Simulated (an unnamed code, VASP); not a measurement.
**Two plane-wave programs on SnSe**

INCAR

```
SYSTEM = SnSe
PREC = Accurate ; ENCUT = 520
EDIFF = 1E-6 ; ISMEAR = 0
SIGMA = 0.03 ; LREAL = .False.
LASPH = .True. ; NELM = 60
ALGO = Normal ; ISIF = 2
LWAVE = .False. ; LCHARG = .True.
GGA = PE ; IVDW = 12
LELF = .True. ; LVHAR = .True.
NBANDS = 28
```

File KPOINTS:

```
Automatic mesh
0
Gamma
  8 8 6
  0 0 0
```

Contents of POSCAR:

```
SnSe
1.0
    4.3177180007      0.0000000000      0.0000000000
    0.0000000000      4.3177180007      0.0000000000
    0.0000000000      0.0000000000      5.7093185123
Sn Se
2 2
Direct
    0.5000000000      0.0000000000      0.3100442236
    0.0000000000      0.5000000000      0.6899557764
    0.5000000000      0.0000000000      0.7499352227
    0.0000000000      0.5000000000      0.2500647773
```

Input for the unnamed code:

```yaml
crystal:
  lattice:
    - [4.3177180007, 0.0, 0.0]
    - [0.0, 4.3177180007, 0.0]
    - [0.0, 0.0, 5.7093185123]
  atoms:
    - { symbol: Sn, position: [0.5, 0.0, 0.3100442236] }
    - { symbol: Sn, position: [0.0, 0.5, 0.6899557764] }
    - { symbol: Se, position: [0.5, 0.0, 0.7499352227] }
    - { symbol: Se, position: [0.0, 0.5, 0.2500647773] }
basis:
  ecutwfc: 420
kpoints:
  mp_grid: { grid: [8, 8, 6] }
hamiltonian:
  xc: pbe
  dispersion: d3bj
scf:
  occupations: { method: gaussian, width: 0.03 }
output:
  forces: true
  stress: true
  eigenvalues: true
```

Alike in both runs: task single point; functional PBE; dispersion D3(BJ); k mesh 8 × 8 × 6; occupations gaussian, width 0.03 eV; no spin polarisation.

```csv
,VASP,unnamed code
version,VASP 6.6.1,unnamed code
potentials or method,"VASP PAW PBE potentials, release 64 (Sn_d, Se)","scalar-relativistic, plane waves, PAW"
plane-wave cutoff (eV),520,420
valence electrons in the cell,40,60
```

```csv
,VASP,unnamed code,unnamed code less VASP
gap on the k mesh at the Fermi level (eV),0.41,0.42,+0.005
least direct gap on the mesh (eV),0.43,0.42,-0.004
pressure (GPa),4.9,4.8,-0.05
"traceless stress, the component that is largest in VASP (GPa)",11.70,11.64,-0.058
rms of the force components (eV/Å),0.959,0.946,-0.0128
```

Atom by atom the forces differ by 0.013 eV/Å (rms over components). VASP's potentials hold 40 valence electrons a cell and the unnamed code's 60, so a difference there can come from the potentials and not from the codes.

Time and hardware:

|  | unnamed code | VASP |
| --- | --- | --- |
| wall time | 14 s | not given |
| run on | 1 thread | 1 core |
| processor | Arm Neoverse V1 | Intel Xeon Platinum 8259CL (Skylake/Cascade Lake) |
| launch command | `dft run input.yaml --threads 1 --pin off --max-ram 2048MiB --backend cpu --events-out ev --progress --plain --runs-dir out` | `mpirun -np 1 vasp_std > vasp.out` |

Each time is that of a single run on a host shared with other jobs, which can slow it. A run may also have computed things that aren't shown. The unnamed code was a development build. These times show the scale of the cost.
